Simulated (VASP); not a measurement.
## SiNi (rocksalt type): single point with PBEsol

Crystal: SiNi (rocksalt type).

```
Ni Si
1.0
     0.00000    2.34187    2.34187
     2.34187    0.00000    2.34187
     2.34187    2.34187    0.00000
Ni Si
1 1
Direct
  0.00000 0.00000 0.00000
  0.50000 0.50000 0.50000
```

```yaml
Program: VASP 6.6.1
Task: single point
Functional: PBEsol
Potentials_or_basis: VASP PAW PBE potentials, release 64 (Ni, Si)
Cutoff: 600 eV
k_mesh: 14 × 14 × 14
Occupations: fermi-dirac, width 0.08 eV
Spin: no spin polarisation
```

| Item | Value |
| --- | --- |
| Pressure | 0.2 GPa |
| Band gap on the k mesh | zero (bands 7 and 8 overlap by 5.09 eV) |

Levels at points of the mesh, in eV from the Fermi level:
```csv
k point,band 3,band 4,band 5,band 6,band 7,band 8,band 9,band 10,band 11,band 12
"(0.00, 0.00, 0.00)",-2.61,-2.61,-2.61,-2.61,4.18,4.18,4.18,10.20,10.20,10.20
"(0.50, 0.00, 0.00)",-3.48,-3.48,-1.83,-1.83,-1.21,5.85,5.85,6.34,6.34,6.81
"(0.50, 0.50, 0.00)",-3.53,-2.25,-1.63,-1.63,-0.73,-0.17,-0.17,3.93,6.24,17.95
```

Run time: 42 s on 1 thread of Intel Xeon 8481C (shared host), peak memory 0.19 GiB.

Caveat: the PAW data sets were made with another functional, which shifts forces and pressure a little. Spin polarisation is off, so any magnetic state and its effect on volume and gap are missing.
